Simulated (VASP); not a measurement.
# LaNi2Se2 (I4/mmm) in VASP: single point with PBE

Aim: the single point of LaNi2Se2 with PBE.

All numbers are computed with VASP 6.6.1; they aren't measurements. Logs are shortened: lines on timing, memory, paths and dates and some standing lists are left out, and cuts for length are marked.

## 1. The cell of the first run

Symmetry: I4/mmm, No. 139, tetragonal system. The conventional cell has a = 4.268 Å, b = 4.268 Å, c = 9.824 Å, α = 90.00°, β = 90.00°, γ = 90.00°. Within 3.3 Å of Se (site symmetry 4mm) lie 1 Se at 2.46 Å and 4 Ni at 2.46 Å and 4 La at 3.26 Å. Ni (site symmetry -4m2) has 4 Se at 2.46 Å and 4 Ni at 3.02 Å and 4 La at 3.25 Å within 3.3 Å. Within 4.3 Å of La (site symmetry 4/mmm) lie 8 Ni at 3.25 Å and 10 Se at 3.26 to 3.68 Å and 4 La at 4.27 Å.

## 2. Single point, PBE

Input file POSCAR:

```
LaNi2Se2
1.0
    0.0000000000      4.2679120000      0.0000000000
    4.2679120000      0.0000000000      0.0000000000
    2.1339560000      2.1339560000     -4.9119550000
Se Ni La
2 2 1
Direct
    0.3750000000      0.3750000000      0.2500000000
    0.6250000000      0.6250000000      0.7500000000
    0.7500000000      0.2500000000      0.5000000000
    0.2500000000      0.7500000000      0.5000000000
    0.0000000000      0.0000000000      0.0000000000
```

Input file INCAR.step1:

```
SYSTEM = LaNi2Se2
  PREC = Accurate
  ENCUT = 520
  EDIFF = 1E-6
  ISMEAR = -1
  SIGMA = 0.1
  LREAL = .False.
  LASPH = .True.
  NELM = 100
  ALGO = Normal
  ISIF = 2
  LWAVE = .False.
  LCHARG = .True.
  LMAXMIX = 6
  GGA = PE
  NBANDS = 30
```

Input file KPOINTS.step1:

```
regular mesh
0
Gamma
  9 9 9
  0 0 0
```

Input file INCAR.step2:

```
SYSTEM = LaNi2Se2
  PREC = Accurate
  ENCUT = 520
  EDIFF = 1E-6
  ISMEAR = -5
  SIGMA = 0.1
  LREAL = .False.
  LASPH = .True.
  NELM = 100
  ALGO = Normal
  ISIF = 2
  LWAVE = .False.
  LCHARG = .False.
  LMAXMIX = 6
  GGA = PE
  LORBIT = 11
  NBANDS = 30
  NEDOS = 2001
  ICHARG = 11
```

Input file KPOINTS.step2:

```
regular mesh
0
Gamma
  14 14 14
  0 0 0
```

Potentials or basis: VASP PAW PBE potentials, release 64 (Se, Ni, La).

On the command line:

```sh
$ cat potpaw_PBE.64/Se/POTCAR potpaw_PBE.64/Ni/POTCAR potpaw_PBE.64/La/POTCAR > POTCAR
$ cp INCAR.step1 INCAR
$ cp KPOINTS.step1 KPOINTS
$ mpirun -np 1 vasp_std > vasp.out
$ cp INCAR.step2 INCAR
$ cp KPOINTS.step2 KPOINTS
$ mpirun -np 1 vasp_std > vasp.out
```

OUTCAR:

```text
SYSTEM = LaNi2Se2
   PREC = Accurate
   ENCUT = 520
   EDIFF = 1E-6
   ISMEAR = -5
   LREAL = .False.
   LASPH = .True.
   NELM = 100
   ISIF = 2
   GGA = PE
   LORBIT = 11
   ICHARG = 11

 ion  position               nearest neighbor table
   1  0.375  0.375  0.250-   2 2.46   4 2.46   3 2.46   4 2.46   3 2.46
   2  0.625  0.625  0.750-   1 2.46   3 2.46   4 2.46   3 2.46   4 2.46
   3  0.750  0.250  0.500-   1 2.46   1 2.46   2 2.46   2 2.46   4 3.02   4 3.02   4 3.02   4 3.02
                             5 3.25   5 3.25   5 3.25   5 3.25
   4  0.250  0.750  0.500-   1 2.46   1 2.46   2 2.46   2 2.46   3 3.02   3 3.02   3 3.02   3 3.02
                             5 3.25   5 3.25   5 3.25   5 3.25
   5  0.000  0.000  0.000-   3 3.25   4 3.25   3 3.25   4 3.25   3 3.25   4 3.25   3 3.25   4 3.25

  LATTYP: Found a body centered tetragonal cell.
 ALAT       =     4.2679120000
 C/A-ratio  =     2.3018070663

  Lattice vectors:

 A1 = (  -2.1339560000,   2.1339560000,   4.9119550000)
 A2 = (   2.1339560000,  -2.1339560000,   4.9119550000)
 A3 = (   2.1339560000,   2.1339560000,  -4.9119550000)

Analysis of symmetry for initial positions (statically):
=====================================================================
 Subroutine PRICEL returns:
 Original cell was already a primitive cell.

 Routine SETGRP: Setting up the symmetry group for a
 body centered tetragonal supercell.

 Subroutine GETGRP returns: Found 16 space group operations
 (whereof 16 operations were pure point group operations)
 out of a pool of 16 trial point group operations.

The static configuration has the point symmetry D_4h.

Analysis of symmetry for dynamics (positions and initial velocities):
=====================================================================
 Subroutine PRICEL returns:
 Original cell was already a primitive cell.

 Routine SETGRP: Setting up the symmetry group for a
 body centered tetragonal supercell.

 Subroutine GETGRP returns: Found 16 space group operations
 (whereof 16 operations were pure point group operations)
 out of a pool of 16 trial point group operations.

The dynamic configuration has the point symmetry D_4h.

 Subroutine INISYM returns: Found 16 space group operations
 (whereof 16 operations are pure point group operations),
 and found     1 'primitive' translations

----------------------------------------------------------------------------------------

                                     Primitive cell

  volume of cell :      89.4716

  direct lattice vectors                    reciprocal lattice vectors
     0.000000000  4.267912000  0.000000000     0.000000000  0.234306612  0.101792463
     4.267912000  0.000000000  0.000000000     0.234306612  0.000000000  0.101792463
     2.133956000  2.133956000 -4.911955000     0.000000000  0.000000000 -0.203584927

  length of vectors
     4.267912000  4.267912000  5.764966465     0.255462901  0.255462901  0.203584927

  position of ions in fractional coordinates (direct lattice)
     0.375000000  0.375000000  0.250000000
     0.625000000  0.625000000  0.750000000
     0.750000000  0.250000000  0.500000000
     0.250000000  0.750000000  0.500000000
     0.000000000  0.000000000  0.000000000

  ion indices of the primitive-cell ions
   primitive index   ion index
                 1           1
                 2           2
                 3           3
                 4           4
                 5           5

----------------------------------------------------------------------------------------

 KPOINTS: regular mesh

Automatic generation of k-mesh.
 Grid dimensions read from file:
 generate k-points for:   14   14   14

 Generating k-lattice:

  Cartesian coordinates                     Fractional coordinates (reciprocal lattice)
     0.000000000  0.016736187  0.007270890     0.071428571  0.000000000  0.000000000
     0.016736187  0.000000000  0.007270890     0.000000000  0.071428571  0.000000000
     0.000000000  0.000000000 -0.014541780     0.000000000  0.000000000  0.071428571

  Length of vectors
     0.018247350  0.018247350  0.014541780

  Shift w.r.t. Gamma in fractional coordinates (k-lattice)
     0.000000000  0.000000000  0.000000000

 TETIRR: Found   7833 inequivalent tetrahedra from    16464

 Subroutine IBZKPT returns following result:
 ===========================================

 Found    244 irreducible k-points:

 Following reciprocal coordinates:
            Coordinates               Weight
  0.000000  0.000000  0.000000      1.000000
  0.071429  0.000000  0.000000      8.000000
  0.142857  0.000000  0.000000      8.000000
  0.214286  0.000000  0.000000      8.000000
  0.285714  0.000000  0.000000      8.000000
  0.357143  0.000000  0.000000      8.000000
[... 16 lines left out ...]
  0.214286  0.142857  0.000000     16.000000
  0.285714  0.142857  0.000000     16.000000
 [... further k-points ...]
   k-points           NKPTS =    244   k-points in BZ     NKDIM =    244   number of bands    NBANDS=     30
   number of dos      NEDOS =   2001   number of ions     NIONS =      5
   total plane-waves  NPLWV =  49152
   dimension x,y,z NGX =    32 NGY =   32 NGZ =   48
   dimension x,y,z NGXF=    64 NGYF=   64 NGZF=   96
   ions per type =               2   2   1
   NGX,Y,Z   is equivalent  to a cutoff of  12.46, 12.46, 13.84 a.u.
   NGXF,Y,Z  is equivalent  to a cutoff of  24.93, 24.93, 27.68 a.u.
 SYSTEM =  LaNi2Se2
   PREC   = accura    normal or accurate (medium, high low for compatibility)
   ISTART =      0    job   : 0-new  1-cont  2-samecut
   ICHARG =     11    charge: 1-file 2-atom 10-const
   ISPIN  =      1    spin polarized calculation?
   LNONCOLLINEAR =      F non collinear calculations
   LSORBIT =      F    spin-orbit coupling
   LASPH  =      T    aspherical Exc in radial PAW
   ENCUT  =  520.0 eV  38.22 Ry    6.18 a.u.   7.94  7.94 10.72*2*pi/ulx,y,z
   NELM   =    100;   NELMIN=  2; NELMDL=  0     # of ELM steps
   EDIFF  = 0.1E-05   stopping-criterion for ELM
   LREAL  =      F    real-space projection
   EDIFFG = 0.1E-04   stopping-criterion for IOM
   NSW    =      0    number of steps for IOM
   IBRION =     -1    ionic relax: 0-MD 1-quasi-New 2-CG
   NFREE  =      0    steps in history (QN), initial steepest desc. (CG)
   ISIF   =      2    stress and relaxation
   ISYM   =      2    0-nonsym 1-usesym 2-fastsym
   POTIM  = 0.5000    time-step for ionic-motion
   TEBEG  =    0.0;   TEEND  =   0.0 temperature during run
   PSTRESS=    0.0 pullay stress
   NELECT =      43.0000    total number of electrons
   NUPDOWN=      -1.0000    fix difference up-down
   EMIN   =  10.00;   EMAX   =-10.00  energy-range for DOS
   EFERMI =   0.00;   METHOD = LEGACY
   ISMEAR =    -5;   SIGMA  =   0.10  broadening in eV -4-tet -1-fermi 0-gaus
   EFERMI_NEDOS =   21; number of points for ismear=-14 and -15
   IALGO  =     38    algorithm
   IMIX   =      4    mixing-type and parameters
     AMIX     =   0.40;   BMIX     =  1.00
     AMIX_MAG =   1.60;   BMIX_MAG =  1.00
  volume/ion in A,a.u.               =      17.89       120.76
  Fermi-wavevector in a.u.,A,eV,Ry     =   1.282338  2.423268 22.373299  1.644391
  Thomas-Fermi vector in A             =   2.414655
   LORBIT       =     11    0 simple, 1 ext, 2 COOP (PROOUT), +10 PAW based schemes
   GGA     = PE    functional components
   LHFCALC =     F    Hartree Fock is set to
   AEXX    =    0.0000 exact exchange contribution
   IVDW    =     0    specifies the selected vdW correction
   LEPSILON=     F    determine dielectric tensor
   LRPA    =     F    only Hartree local field effects (RPA)
 non-spin polarized calculation
 Fermi weights with tetrahedron method with Bloechl corrections
  energy-cutoff  :      520.00
  volume of cell :       89.47
 maximum number of plane-waves:      2436

 number of electron      43.0000007 magnetization

 Free energy of the ion-electron system (eV)
  ---------------------------------------------------
  ext. energy  EPLUGINS =         0.00000000
  ---------------------------------------------------
  free energy    TOTEN  =       -26.02173955 eV

  energy without entropy =      -26.02173955  energy(sigma->0) =      -26.02173955

 E-fermi :   9.0939     XC(G=0): -11.2611

 val. band max:        9.1504634871   @ k =  -0.3571   0.0000   0.2857
 cond. band min:       9.0936430364   @ k =  -0.1429  -0.1429   0.2143
 fundamental gap:     -0.0568204506
 Fermi energy:         9.0938704033

 k-point     1 :       0.0000    0.0000    0.0000
  band No.  band energies     occupation
      1     -23.9041      2.00000
      2      -7.7179      2.00000
      3      -7.6526      2.00000
      4      -7.6526      2.00000
      5      -6.9372      2.00000
      6      -4.1655      2.00000
[... 22 lines left out ...]
     29      11.2349      0.00000
     30      11.2365      0.00000

 k-point     2 :       0.0714    0.0000    0.0000
  band No.  band energies     occupation
      1     -23.9032      2.00000
      2      -7.7473      2.00000
      3      -7.7115      2.00000
      4      -7.6499      2.00000
      5      -6.8321      2.00000
      6      -4.1866      2.00000
[... 22 lines left out ...]
     29      11.1028      0.00000
     30      11.2416      0.00000

 k-point     3 :       0.1429    0.0000    0.0000
  band No.  band energies     occupation
      1     -23.9005      2.00000
      2      -7.9253      2.00000
      3      -7.7099      2.00000
      4      -7.6423      2.00000
      5      -6.6068      2.00000
      6      -4.2461      2.00000
[... 682 lines left out ...]
     29      11.0411      0.00000
     30      11.0827      0.00000

 k-point    24 :       0.2857    0.1429    0.0000
  band No.  band energies     occupation
      1     -23.8889      2.00000
      2      -8.2277      2.00000
      3      -7.7143      2.00000
      4      -7.6915      2.00000
      5      -6.0515      2.00000
      6      -4.5071      2.00000
[... 22 lines left out ...]
     29      11.0428      0.00000
     30      11.0892      0.00000

 [... further k-points ...]

------------------------ aborting loop because EDIFF is reached ----------------------------------------

  FORCE on cell =-STRESS in cart. coord.  units (eV):
  Direction    XX          YY          ZZ          XY          YZ          ZX
  --------------------------------------------------------------------------------------
  -------------------------------------------------------------------------------------
  Total       -1.4506552     -1.4506552      9.3367850      0.0000000      0.0000000      0.0000000
  in kB      -25.9770290    -25.9770290    167.1947550      0.0000000      0.0000000      0.0000000
  external PRESSURE =      38.4135657 kB  Pullay stress =       0.0000000 kB

 VOLUME and BASIS-vectors are now :
 -----------------------------------------------------------------------------
  energy-cutoff  :      520.00
  volume of cell :       89.47
      direct lattice vectors                 reciprocal lattice vectors
     0.000000000  4.267912000  0.000000000     0.000000000  0.234306612  0.101792463
     4.267912000  0.000000000  0.000000000     0.234306612  0.000000000  0.101792463
     2.133956000  2.133956000 -4.911955000     0.000000000  0.000000000 -0.203584927

 POSITION                                       TOTAL-FORCE (eV/Angst)
 -----------------------------------------------------------------------------------
      2.13396      2.13396     -1.22799         0.000000     -0.000000     -3.432555
      4.26791      4.26791     -3.68397         0.000000     -0.000000      3.432555
      2.13396      4.26791     -2.45598        -0.000000     -0.000000      0.000000
      4.26791      2.13396     -2.45598         0.000000      0.000000      0.000000
      0.00000      0.00000      0.00000         0.000000     -0.000000      0.000000
 -----------------------------------------------------------------------------------
    total drift:                                0.000000     -0.000000      0.000000

  FREE ENERGIE OF THE ION-ELECTRON SYSTEM (eV)
  ---------------------------------------------------
  free  energy   TOTEN  =       -26.0217395483 eV

  energy  without entropy=      -26.0217395483  energy(sigma->0) =      -26.02173955

 total charge

# of ion       s       p       d       f       tot
--------------------------------------------------
    1        1.467   2.292   0.113   0.000   3.873
    2        1.467   2.292   0.113   0.000   3.873
    3        0.370   0.378   8.522   0.000   9.271
    4        0.370   0.378   8.522   0.000   9.271
    5        2.003   5.632   0.712   0.188   8.536
--------------------------------------------------
tot          5.678  10.974  17.983   0.188  34.823
```

Wall time 11 min (1 thread of Intel Xeon Platinum 8259CL at 2.50GHz (Skylake/Cascade Lake), shared host); peak memory 0.78 GiB.

Results:

```yaml
Valence_electrons_inside_the_program's_atomic_spheres: Se 3.87; Ni 9.27; La 8.54
```

Caveat: spin-orbit coupling is left out, which moves the levels of the heavy elements; the run has no spin polarisation.
